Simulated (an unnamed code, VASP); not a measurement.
One calculation of V, two programs

Contents of INCAR:

```
  ALGO = Normal
  EDIFF = 1E-6
  ENCUT = 500
  GGA = CA
  GGA_COMPAT = F
  ISIF = 2
  ISMEAR = -1
  LASPH = T
  LCHARG = T
  LELF = T
  LREAL = F
  LVHAR = T
  LWAVE = F
  NBANDS = 20
  NELM = 120
  PREC = Accurate
  SIGMA = 0.05
```

The input KPOINTS:

```
k-points
0
Gamma
  13 13 13
```

The input POSCAR:

```
V
1.0
    0.0000000000      1.9519859340      1.9519859340
    1.9519859340      0.0000000000      1.9519859340
    1.9519859340      1.9519859340      0.0000000000
V
2
Direct
   -0.1250000000     -0.1250000000     -0.1250000000
    0.1250000000      0.1250000000      0.1250000000
```

Input for the unnamed code:

```yaml
crystal:
  lattice:
    - [0.0, 1.951985934, 1.951985934]
    - [1.951985934, 0.0, 1.951985934]
    - [1.951985934, 1.951985934, 0.0]
  atoms:
    - { symbol: V, position: [-0.125, -0.125, -0.125] }
    - { symbol: V, position: [0.125, 0.125, 0.125] }
kpoints:
  mp_grid: { grid: [13, 13, 13] }
scf:
  occupations: { method: fermi_dirac, width: 0.05 }
hamiltonian:
  xc: lda
  pseudopotentials: { kind: all_electron, datasets: crystal }
output:
  forces: true
  stress: true
  eigenvalues: true
```

Change from the starting cell: volume scaled by 0.45, crystal datasets.

Alike in both runs: task single point; functional LDA; k mesh 13 × 13 × 13; occupations fermi-dirac, width 0.05 eV; no spin polarisation.

```csv
,VASP,unnamed code
version,VASP 6.6.1,unnamed code
potentials or method,"VASP PAW LDA potentials, release 64 (V_sv), cutoff 500 eV","all-electron PAW with datasets made for the crystal, scalar-relativistic"
```

The unnamed code gave:

| Item | Value |
| --- | --- |
| pressure (GPa) | 394.5 |

Task: Which values does VASP return?

Result: Pressure (GPa): 466.9.

LDA's correlation is that of Perdew and Zunger in VASP and of Perdew and Wang (1992) in the unnamed code. The pressures are high and differ by over a tenth, so treat them with care. The unnamed code ran all-electron here, and VASP with PAW potentials.

Noted on VASP's run: the cell as given lies far from equilibrium.

Time and hardware:

|  | unnamed code | VASP |
| --- | --- | --- |
| wall time | 13 s | not given |
| run on | 1 thread | 1 core |
| processor | Arm Neoverse V1 | Intel Xeon 8259CL |
| launch command | `dft run input.yaml --threads 1 --pin off --max-ram 2048MiB --backend cpu --events-out ev --progress --plain --runs-dir out` | `mpirun -np 1 vasp_std > vasp.out` |

Each run was timed once on a host shared with other jobs, which can slow it. A time includes anything else that the run computed. The unnamed code was a development build. These times show the scale of the cost.
